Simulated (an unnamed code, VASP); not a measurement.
## KF in VASP and in the unnamed code

POSCAR

```
KF
1.0
    4.7043188255      0.0000000000      0.0000000000
   -2.3521594128      4.0740596104      0.0000000000
    0.0000000000      0.0000000000      5.5290619965
K F
2 2
Direct
    0.3333333333      0.6666666667     -0.0625000000
    0.6666666667      0.3333333333      0.4375000000
    0.3333333333      0.6666666667      0.4375000000
    0.6666666667      0.3333333333      0.9375000000
```

The input INCAR.step1:

```
ALGO = Normal ; EDIFF = 1E-4
ENCUT = 520 ; GGA = PE
ISMEAR = 0 ; LASPH = T
LCHARG = F ; LREAL = F
LWAVE = T ; NBANDS = 24
NELM = 60 ; PREC = Accurate
SIGMA = 0.01
```

Contents of INCAR.step2:

```
ALGO = Normal ; EDIFF = 1E-6
ENCUT = 520 ; ISIF = 2
ISMEAR = 0 ; ISTART = 1
LASPH = T ; LCHARG = F
LMIXTAU = T ; LREAL = F
LWAVE = F ; METAGGA = R2SCAN
NBANDS = 24 ; NELM = 60
PREC = Accurate ; SIGMA = 0.01
```

KPOINTS

```
k-points
0
Gamma
  6 6 6
```

Input for the unnamed code:

```yaml
crystal:
  lattice:
    - [4.7043188255, 0.0, 0.0]
    - [-2.3521594128, 4.0740596104, 0.0]
    - [0.0, 0.0, 5.5290619965]
  atoms:
    - { symbol: K, position: [0.3333333333, 0.6666666667, -0.0625] }
    - { symbol: K, position: [0.6666666667, 0.3333333333, 0.4375] }
    - { symbol: F, position: [0.3333333333, 0.6666666667, 0.4375] }
    - { symbol: F, position: [0.6666666667, 0.3333333333, 0.9375] }
kpoints:
  mp_grid: { grid: [6, 6, 6] }
  band_path:
    path:
      - [0.0, 0.0, 0.0]
      - [0.5, 0.0, 0.0]
      - [0.3333333333, 0.3333333333, 0.0]
      - [0.0, 0.0, 0.5]
      - [0.5, 0.0, 0.5]
      - [0.3333333333, 0.3333333333, 0.5]
    npoints: 1
hamiltonian:
  xc: r2scan
scf:
  occupations: { method: fixed }
  n_extra_bands: 5
output:
  forces: true
  stress: true
  eigenvalues: true
```

Change from the starting cell: hydrostatic strain +4.9%.

Alike in both runs: task single point; functional r2SCAN; k mesh 6 × 6 × 6; no spin polarisation.

|  | VASP | unnamed code |
| --- | --- | --- |
| version | VASP 6.6.1 | unnamed code |
| potentials or method | VASP PAW PBE potentials, release 64 (K_sv, F) | plane waves, PAW |
| plane-wave cutoff (eV) | 520 | 500 |
| occupations | gaussian, width 0.01 eV | fixed |
| valence electrons in the cell | 32 | 32 |

|  | VASP | unnamed code | unnamed code less VASP |
| --- | --- | --- | --- |
| gap on the k mesh at the Fermi level (eV) | 5.57 | 5.58 | +0.005 |
| pressure (GPa) | -2.8 | -2.8 | +0.06 |
| traceless stress, the component that is largest in VASP (GPa) | -0.33 | -0.33 | -0.005 |

VASP's potentials were made for PBE, not for r2SCAN.

Time and hardware:

- unnamed code: 6.2 s of wall time on 4 threads of an Arm Neoverse N1, started by `dft run input.yaml --threads 4 --pin off --max-ram 3686MiB --backend cpu --events-out ev --progress --plain --runs-dir out`.

Each run was timed once on a host shared with other jobs, which can slow it. A run may also have computed things that aren't shown. The unnamed code was a development build. These times show the scale of the cost.
